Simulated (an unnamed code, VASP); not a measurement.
Zn3Bi2: VASP beside the unnamed code

File INCAR:

```
PREC     = Accurate       # precision mode
ENCUT    = 600            # plane-wave cutoff, eV
EDIFF    = 1E-6           # SCF threshold, eV
ISMEAR   = 0              # smearing method
SIGMA    = 0.1            # smearing width, eV
LREAL    = F              # projectors in reciprocal space
LASPH    = T              # aspherical terms in the spheres
NELM     = 100            # most SCF steps
ALGO     = Normal         # electronic algorithm
ISIF     = 3              # what is computed and relaxed
LWAVE    = F              # write WAVECAR
LCHARG   = F              # write CHGCAR
GGA      = PE             # functional
IBRION   = 2              # ionic algorithm
NSW      = 90             # ionic steps
EDIFFG   = -0.04          # ionic threshold
```

Contents of KPOINTS:

```
regular mesh
0
Gamma
  4 4 4
```

File POSCAR:

```
Zn3Bi2
1.0
    4.7395465000      0.0000000000      0.0000000000
    0.0000000000      4.7395465000      0.0000000000
    0.0000000000      0.0000000000      4.7395465000
Zn Bi
3 2
Direct
    0.5000000000      0.0000000000      0.0000000000
    0.0000000000      0.5000000000      0.0000000000
    0.0000000000      0.0000000000      0.5000000000
    0.5000000000      0.5000000000      0.5000000000
    0.0000000000      0.0000000000      0.0000000000
```

Input for the unnamed code:

```yaml
crystal:
  lattice:
    - [4.7395465, 0.0, 0.0]
    - [0.0, 4.7395465, 0.0]
    - [0.0, 0.0, 4.7395465]
  atoms:
    - { symbol: Zn, position: [0.5, 0.0, 0.0] }
    - { symbol: Zn, position: [0.0, 0.5, 0.0] }
    - { symbol: Zn, position: [0.0, 0.0, 0.5] }
    - { symbol: Bi, position: [0.5, 0.5, 0.5] }
    - { symbol: Bi, position: [0.0, 0.0, 0.0] }
basis:
  ecutwfc: 420
kpoints:
  mp_grid: { grid: [4, 4, 4] }
hamiltonian:
  xc: pbe
scf:
  occupations: { method: gaussian, width: 0.1 }
  lower_state_search: "off"
output:
  forces: true
  stress: true
  eigenvalues: true
relax:
  adjacent_minimum: "off"
  f_tol: 0.04
  max_steps: 70
  cell: { stress_tol: 0.4 }
```

Change from the starting cell: species swapped into the Tl2F3 type (Pm-3m, No. 221).

Alike in both runs: task relaxation of cell and atoms; functional PBE; k mesh 4 × 4 × 4; occupations gaussian, width 0.1 eV; no spin polarisation.

```csv
,VASP,unnamed code
version,VASP 6.6.1,unnamed code
potentials or method,"VASP PAW PBE potentials, release 64 (Zn, Bi_d), cutoff 600 eV","scalar-relativistic, plane waves, PAW"
valence electrons in the cell,66,66
```

```tsv
	VASP	unnamed code	unnamed code less VASP
gap on the k mesh at the Fermi level, each at its own relaxed structure (eV)	none	none	-
relaxed volume (Å³/atom)	30.16	29.89	-0.269
relaxed cell length with the largest relative difference (Å)	5.323	5.307	-0.0159
```

A gap of «none» marks a metal or a gap that the smearing closes.

Spin-orbit coupling is off throughout. Noted on VASP's run: the volume moved by over 15 %.

Cost of the runs:

|  | VASP | unnamed code |
| --- | --- | --- |
| wall time | not given | 28 s |
| run on | 1 core | 1 thread |
| processor | virtual AMD Turin | AMD EPYC 7R13 (Zen 3) |
| launch command | `mpirun -np 1 vasp_std > vasp.out` | `dft run input.yaml --threads 1 --pin off --max-ram 2560MiB --backend cpu --events-out ev --progress --plain --runs-dir out` |

Each run was timed once on a shared host, so it is rough. The unnamed code's time covers its whole relaxation, of 8 steps. The unnamed code was a development build.
